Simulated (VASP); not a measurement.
# ZnSn2N3 (Imm2) in VASP: notebook, part 2 of 2

VASP 6.6.1. Earlier steps stand in the parts before.

## (3) Single point, PBE (16.59 Å³/atom)

This run uses another cell than the first one, of 16.59 Å³/atom.

Input file INCAR:

```
SYSTEM = ZnSn2N3
  ALGO = Normal
  EDIFF = 1E-7
  ENCUT = 520
  GGA = PE
  ISIF = 2
  ISMEAR = 0
  LASPH = .True.
  LCHARG = .True.
  LELF = .True.
  LREAL = .False.
  LVHAR = .True.
  LWAVE = .False.
  NBANDS = 36
  NELM = 80
  PREC = Accurate
  SIGMA = 0.1
```

Input file KPOINTS:

```
k-points
0
Gamma
  10 10 10
  0 0 0
```

Input file POSCAR:

```
ZnSn2N3
1.0
   -1.8220809831      5.3851544350      2.5366599854
    1.8220809831     -5.3851544350      2.5366599854
    1.8220809831      5.3851544350     -2.5366599854
Zn Sn N
1 2 3
Direct
    0.9901694358      0.9901694358      0.0000000000
    0.6660309198      0.0027650591      0.6632658607
    0.3394991984      0.0027650591      0.3367341393
    0.0836917742      0.2499281722      0.8337636021
    0.4161645701      0.2499281722      0.1662363979
    0.7544441019      0.2544441019      0.5000000000
```

Potentials or basis: VASP PAW PBE potentials, release 64 (Zn, Sn_d, N).

On the command line:

```sh
cat potpaw_PBE.64/Zn/POTCAR potpaw_PBE.64/Sn_d/POTCAR potpaw_PBE.64/N/POTCAR > POTCAR
mpirun -np 1 vasp_std > vasp.out
```

OUTCAR:

```text
SYSTEM = ZnSn2N3
   EDIFF = 1E-7
   ENCUT = 520
   GGA = PE
   ISIF = 2
   ISMEAR = 0
   LASPH = .True.
   LREAL = .False.
   NELM = 80
   PREC = Accurate

 ion  position               nearest neighbor table
   1  0.990  0.990  0.000-   6 2.18   6 2.18   5 2.22   4 2.22
   2  0.666  0.003  0.663-   6 2.17   4 2.22   5 2.23   5 2.23   3 3.52   3 3.64   3 3.64   3 3.64
                             3 3.64
   3  0.339  0.003  0.337-   6 2.17   5 2.22   4 2.23   4 2.23   2 3.52   2 3.64   2 3.64   2 3.64
                             2 3.64
   4  0.084  0.250  0.834-   1 2.22   2 2.22   3 2.23   3 2.23
   5  0.416  0.250  0.166-   1 2.22   3 2.22   2 2.23   2 2.23
   6  0.754  0.254  0.500-   2 2.17   3 2.17   1 2.18   1 2.18

  LATTYP: Found a body centered orthorhombic cell.
 ALAT       =     3.6441619662
 B/A-ratio  =     1.3921774108
 C/A-ratio  =     2.9554967562

  Lattice vectors:

 A1 = (  -1.8220809831,   5.3851544350,  -2.5366599854)
 A2 = (   1.8220809831,   5.3851544350,   2.5366599854)
 A3 = (   1.8220809831,  -5.3851544350,  -2.5366599854)

Analysis of symmetry for initial positions (statically):
=====================================================================
 Subroutine PRICEL returns:
 Original cell was already a primitive cell.

 Routine SETGRP: Setting up the symmetry group for a
 body centered orthorhombic supercell.

 Subroutine GETGRP returns: Found  4 space group operations
 (whereof  4 operations were pure point group operations)
 out of a pool of  8 trial point group operations.

The static configuration has the point symmetry C_2v.

Analysis of symmetry for dynamics (positions and initial velocities):
=====================================================================
 Subroutine PRICEL returns:
 Original cell was already a primitive cell.

 Routine SETGRP: Setting up the symmetry group for a
 body centered orthorhombic supercell.

 Subroutine GETGRP returns: Found  4 space group operations
 (whereof  4 operations were pure point group operations)
 out of a pool of  8 trial point group operations.

The dynamic configuration has the point symmetry C_2v.

 Subroutine INISYM returns: Found  4 space group operations
 (whereof  4 operations are pure point group operations),
 and found     1 'primitive' translations

----------------------------------------------------------------------------------------

                                     Primitive cell

  volume of cell :      99.5607

  direct lattice vectors                    reciprocal lattice vectors
    -1.822080983  5.385154435  2.536659985     0.000000000  0.092847848  0.197109586
     1.822080983 -5.385154435  2.536659985     0.274411513  0.000000000  0.197109586
     1.822080983  5.385154435 -2.536659985     0.274411513  0.092847848  0.000000000

  length of vectors
     6.225312143  6.225312143  6.225312143     0.217882794  0.337866642  0.289693634

  position of ions in fractional coordinates (direct lattice)
     0.990169436  0.990169436  0.000000000
     0.666030920  0.002765059  0.663265861
     0.339499198  0.002765059  0.336734139
     0.083691774  0.249928172  0.833763602
     0.416164570  0.249928172  0.166236398
     0.754444102  0.254444102  0.500000000

[... 38 lines left out ...]
  0.100000 -0.000000  0.000000      4.000000
  0.200000 -0.000000  0.000000      4.000000
  0.300000 -0.000000  0.000000      4.000000
  0.400000 -0.000000  0.000000      4.000000
  0.500000 -0.000000  0.000000      2.000000
[... 16 lines left out ...]
 -0.400000  0.200000 -0.000000      8.000000
 -0.300000  0.200000 -0.000000      8.000000
 [... further k-points ...]
   k-points           NKPTS =    171   k-points in BZ     NKDIM =    171   number of bands    NBANDS=     36
   number of dos      NEDOS =    301   number of ions     NIONS =      6
   total plane-waves  NPLWV = 110592
   dimension x,y,z NGX =    48 NGY =   48 NGZ =   48
   dimension x,y,z NGXF=    96 NGYF=   96 NGZF=   96
   ions per type =               1   2   3
   NGX,Y,Z   is equivalent  to a cutoff of  12.82, 12.82, 12.82 a.u.
   NGXF,Y,Z  is equivalent  to a cutoff of  25.64, 25.64, 25.64 a.u.
 SYSTEM =  ZnSn2N3
   PREC   = accura    normal or accurate (medium, high low for compatibility)
   ISTART =      0    job   : 0-new  1-cont  2-samecut
   ICHARG =      2    charge: 1-file 2-atom 10-const
   ISPIN  =      1    spin polarized calculation?
   LNONCOLLINEAR =      F non collinear calculations
   LSORBIT =      F    spin-orbit coupling
   LASPH  =      T    aspherical Exc in radial PAW
   ENCUT  =  520.0 eV  38.22 Ry    6.18 a.u.  11.57 11.57 11.57*2*pi/ulx,y,z
   NELM   =     80;   NELMIN=  2; NELMDL= -5     # of ELM steps
   EDIFF  = 0.1E-06   stopping-criterion for ELM
   LREAL  =      F    real-space projection
   EDIFFG = 0.1E-05   stopping-criterion for IOM
   NSW    =      0    number of steps for IOM
   IBRION =     -1    ionic relax: 0-MD 1-quasi-New 2-CG
   NFREE  =      0    steps in history (QN), initial steepest desc. (CG)
   ISIF   =      2    stress and relaxation
   ISYM   =      2    0-nonsym 1-usesym 2-fastsym
   POTIM  = 0.5000    time-step for ionic-motion
   TEBEG  =    0.0;   TEEND  =   0.0 temperature during run
   PSTRESS=    0.0 pullay stress
   NELECT =      55.0000    total number of electrons
   NUPDOWN=      -1.0000    fix difference up-down
   EMIN   =  10.00;   EMAX   =-10.00  energy-range for DOS
   EFERMI =   0.00;   METHOD = LEGACY
   ISMEAR =     0;   SIGMA  =   0.10  broadening in eV -4-tet -1-fermi 0-gaus
   EFERMI_NEDOS =   21; number of points for ismear=-14 and -15
   IALGO  =     38    algorithm
   IMIX   =      4    mixing-type and parameters
     AMIX     =   0.40;   BMIX     =  1.00
     AMIX_MAG =   1.60;   BMIX_MAG =  1.00
  volume/ion in A,a.u.               =      16.59       111.98
  Fermi-wavevector in a.u.,A,eV,Ry     =   1.343279  2.538430 24.550347  1.804400
  Thomas-Fermi vector in A             =   2.471366
   LORBIT       =      0    0 simple, 1 ext, 2 COOP (PROOUT), +10 PAW based schemes
   GGA     = PE    functional components
   LHFCALC =     F    Hartree Fock is set to
   AEXX    =    0.0000 exact exchange contribution
   IVDW    =     0    specifies the selected vdW correction
   LEPSILON=     F    determine dielectric tensor
   LRPA    =     F    only Hartree local field effects (RPA)
 non-spin polarized calculation
 Gauss-broadening in eV      SIGMA  =   0.10
  energy-cutoff  :      520.00
  volume of cell :       99.56
 maximum number of plane-waves:      2704
 NGX is ok and might be reduce to    48

 number of electron      54.9999995 magnetization

 Free energy of the ion-electron system (eV)
  ---------------------------------------------------
  ext. energy  EPLUGINS =         0.00000000
  ---------------------------------------------------
  free energy    TOTEN  =       -32.23013085 eV

  energy without entropy =      -32.22246279  energy(sigma->0) =      -32.22629682

 E-fermi :   6.3923     XC(G=0): -10.2551

 val. band max:        6.3889544184   @ k =   0.5000  -0.2000   0.2000
 cond. band min:       6.3933435167   @ k =   0.1000   0.3000   0.1000
 fundamental gap:      0.0043890983
 Fermi energy:         6.3923001618

 k-point     1 :       0.0000    0.0000    0.0000
  band No.  band energies     occupation
      1     -16.2493      2.00000
      2     -16.2182      2.00000
      3     -16.1494      2.00000
      4     -16.1367      2.00000
      5     -16.1319      2.00000
      6     -16.0894      2.00000
[... 925 lines left out ...]
     35      11.5903      0.00000
     36      12.4729      0.00000

 [... further k-points ...]

------------------------ aborting loop because EDIFF is reached ----------------------------------------

  FORCE on cell =-STRESS in cart. coord.  units (eV):
  Direction    XX          YY          ZZ          XY          YZ          ZX
  --------------------------------------------------------------------------------------
  -------------------------------------------------------------------------------------
  Total       -5.3449240     -5.3550537     -5.3477981      0.0000000      0.0000000      0.0000000
  in kB      -86.0129869    -86.1759984    -86.0592383      0.0000000      0.0000000      0.0000000
  external PRESSURE =     -86.0827412 kB  Pullay stress =       0.0000000 kB

 VOLUME and BASIS-vectors are now :
 -----------------------------------------------------------------------------
  energy-cutoff  :      520.00
  volume of cell :       99.56
      direct lattice vectors                 reciprocal lattice vectors
    -1.822080983  5.385154435  2.536659985     0.000000000  0.092847848  0.197109586
     1.822080983 -5.385154435  2.536659985     0.274411513  0.000000000  0.197109586
     1.822080983  5.385154435 -2.536659985     0.274411513  0.092847848  0.000000000

 POSITION                                       TOTAL-FORCE (eV/Angst)
 -----------------------------------------------------------------------------------
      0.00000      0.00000      5.02345         0.000000     -0.000000      0.001327
      0.00000      7.14358      0.01403         0.000000     -0.000093     -0.001361
      0.00000      3.62673      0.01403        -0.000000      0.000093     -0.001361
      1.82208      3.59474     -1.26869         0.000000     -0.000075      0.000947
      0.00000      1.79042      1.26797         0.000000      0.000075      0.000947
      0.00000      5.38515      1.29088        -0.000000      0.000000     -0.000500
 -----------------------------------------------------------------------------------
    total drift:                               -0.000002     -0.000004     -0.000114

  FREE ENERGIE OF THE ION-ELECTRON SYSTEM (eV)
  ---------------------------------------------------
  free  energy   TOTEN  =       -32.2301308526 eV

  energy  without entropy=      -32.2224627891  energy(sigma->0) =      -32.22629682
```

Run time: 13 min. Hardware: 1 thread of Intel Xeon Platinum 8559C (Emerald Rapids), shared host; peak memory 0.72 GiB.

What came out:

```
Free energy            : -32.2301 eV
Pressure               : -8.6 GPa
Band gap on the k mesh : zero (an odd number of electrons rules out a gap without spin polarisation)
```

Caveat: the cell stands under tension; spin-orbit coupling is left out, which moves the levels of the heavy elements; an odd number of electrons without spin polarisation forces a metal; a magnetic or distorted state may lie lower.
